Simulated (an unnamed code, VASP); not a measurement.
# One calculation of CaB6, two programs

```
CELL_PARAMETERS angstrom
4.14500 0.00000 0.00000
0.00000 4.14500 0.00000
0.00000 0.00000 4.14500
ATOMIC_POSITIONS crystal
Ca 0.50000 0.50000 0.50000
B 0.00000 0.00000 0.29300
B 0.00000 0.00000 0.70700
B 0.29300 0.00000 0.00000
B 0.70700 0.00000 0.00000
B 0.00000 0.29300 0.00000
B 0.00000 0.70700 0.00000
```

Alike in both runs: task relaxation of cell and atoms; functional r2SCAN; k mesh 6 × 6 × 6; occupations gaussian, width 0.1 eV; no spin polarisation.

|  | VASP | unnamed code |
| --- | --- | --- |
| version | VASP 6.6.1 | unnamed code |
| potentials or method | VASP PAW PBE potentials, release 64 (Ca_sv, B) | scalar-relativistic, plane waves, PAW |
| plane-wave cutoff (eV) | 600 | 500 |
| valence electrons in the cell | 28 | 28 |

|  | VASP | unnamed code | unnamed code less VASP |
| --- | --- | --- | --- |
| gap on the k mesh at the Fermi level, each at its own relaxed structure (eV) | 0.08 | 0.07 | -0.009 |
| relaxed volume (Å³/atom) | 10.11 | 10.10 | -0.009 |
| relaxed length of the cell vector where the two differ most in proportion (Å) | 4.136 | 4.135 | -0.0012 |

VASP's potentials were made for PBE, not for r2SCAN.

Run times:

|  | VASP | unnamed code |
| --- | --- | --- |
| wall time | not given | 15 s |
| run on | 1 core | 4 threads |
| processor | Intel Xeon 8259CL | Intel Xeon at 2.5 GHz (Skylake/Cascade Lake) |
| launch command | `mpirun -np 1 vasp_std > vasp.out` | `dft run input.yaml --threads 4 --pin off --max-ram 10240MiB --backend cpu --events-out ev --progress --plain --runs-dir out` |

Each time is that of a single run on a host shared with other jobs, which can slow it. The unnamed code's time covers its whole relaxation, of 4 steps. The unnamed code was a development build. These times show the scale of the cost.
